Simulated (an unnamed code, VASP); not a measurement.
## One calculation of Sr, two programs

```
CELL_PARAMETERS angstrom
0.00000 3.06250 3.06250
3.06250 0.00000 3.06250
3.06250 3.06250 0.00000
ATOMIC_POSITIONS crystal
Sr 0.00000 0.00000 0.00000
```

Alike in both runs: task single point; functional revPBE; k mesh 8 × 8 × 8; occupations gaussian, width 0.025 eV; non-collinear spin, spin-orbit coupling.

```csv
,VASP,unnamed code
version,VASP 6.6.1,unnamed code
potentials or method,"VASP PAW PBE potentials, release 64 (Sr_sv)",unnamed-code PAW
plane-wave cutoff (eV),520,420
valence electrons in the cell,10,10
```

|  | VASP | unnamed code | unnamed code less VASP |
| --- | --- | --- | --- |
| pressure (GPa) | -0.1 | -0.1 | 0.00 |

VASP's potentials were made for PBE, not for revPBE.

Cost of the runs:

|  | VASP | unnamed code |
| --- | --- | --- |
| wall time | not given | 2.6 s |
| run on | 1 core | 1 thread |
| processor | Intel Xeon Platinum 8259CL (Skylake/Cascade Lake) | Arm Neoverse V2 |
| launch command | `mpirun -np 1 vasp_ncl > vasp.out` | `dft run input.yaml --threads 1 --pin off --max-ram 2560MiB --backend cpu --events-out ev --progress --plain --runs-dir out` |

Each time is that of a single run on a host shared with other jobs, which can slow it. A run may also have computed things that aren't shown. The unnamed code was a development build. These times show the scale of the cost.
